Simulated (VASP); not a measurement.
Runs of VASP 6.6.1 on SiO2. The structure is that of space group P-6m2 (No. 187), or close to it. The cells are those of the table. 

```csv
task,cell,k mesh,gap on the mesh (eV),largest force (eV/Å)
relaxation of the atoms,"atoms relaxed from a = 2.614, b = 2.614, c = 19.173 Å, angles 90.0, 90.0, 120.0°, 3 atoms",12 × 12 × 1,3.37,0.04
single point,"a = 2.298, b = 2.298, c = 19.158 Å, angles 90.0, 90.0, 120.0°, 3 atoms",18 × 18 × 1,3.44,(a)
single point,"a = 2.614, b = 2.614, c = 19.173 Å, angles 90.0, 90.0, 120.0°, 3 atoms",45 × 45 × 1,3.37,0.04
single point,"a = 2.614, b = 2.614, c = 19.158 Å, angles 90.0, 90.0, 120.0°, 3 atoms",18 × 18 × 1,3.37,0.04
single point,"a = 2.614, b = 2.614, c = 19.173 Å, angles 90.0, 90.0, 120.0°, 3 atoms",12 × 12 × 1,3.37,0.04
```

Alike in all rows: level PBE+D3(BJ); potentials or basis VASP PAW PBE potentials, release 64 (Si, O); no spin polarisation; cutoff (eV) 520; smearing gaussian 0.05 eV.

Estimate the missing entries.

(a) 1.05.

Caveats: the relaxation stopped at its first step, so nothing moved (some runs).

A k mesh can miss the band edges.

Wall-clock times with 3 atoms in the input: PBE+D3(BJ) relaxation, 53 s; PBE+D3(BJ) single point (4 runs), 57 s to 9.3 min each. They ran on one MPI rank of AMD EPYC 7R13. Launch command: `mpirun -np 1 vasp_std > vasp.out`. The times give a sense of scale, and aren't a controlled comparison. The hosts were shared with other jobs.
